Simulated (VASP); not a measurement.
Set up this calculation in VASP 6.6.1, as the native input.

- Task: single point
- Functional: LDA
- Potentials or basis: VASP PAW LDA potentials, release 64 (W_sv)
- Cutoff: 500 eV
- k mesh: 18 × 18 × 18
- Occupations: gaussian, width 0.1 eV
- Spin: no spin polarisation
- Dipole correction: no
- Further INCAR settings: ALGO = Normal; EDIFF = 1e-06; NBANDS = 13

The structure of W lies in POSCAR:

```
W
1.0
   -1.5680682425      1.5680682425      1.5680682425
    1.5680682425     -1.5680682425      1.5680682425
    1.5680682425      1.5680682425     -1.5680682425
W
1
Direct
    0.0000000000      0.0000000000      0.0000000000
```

These files were run (other wordings do the same):

INCAR

```
SYSTEM = W
PREC = Accurate
ENCUT = 500
EDIFF = 1E-6
ISMEAR = 0
SIGMA = 0.1
LREAL = .FALSE.
LASPH = .TRUE.
NELM = 120
ALGO = Normal
ISIF = 2
LWAVE = .FALSE.
LCHARG = .FALSE.
NBANDS = 13
GGA_COMPAT = .FALSE.
```

KPOINTS

```
regular mesh
0
G
  18 18 18
  0 0 0
```

Potentials or basis: VASP PAW LDA potentials, release 64 (W_sv).

The run is started by

```console
$ cat potpaw_LDA.64/W_sv/POTCAR > POTCAR
$ mpirun -np 1 vasp_std > vasp.out
```

Results of the run:

| Item | Value |
| --- | --- |
| Pressure | 1.9 GPa |
| Band gap on the k mesh | zero (bands 7 and 8 overlap by 6.65 eV) |

Caveat: spin-orbit coupling is left out, which moves the levels of the heavy elements.

Wall time 17 s on 1 thread of Intel Xeon 8481C (shared host), peak memory 0.15 GiB.
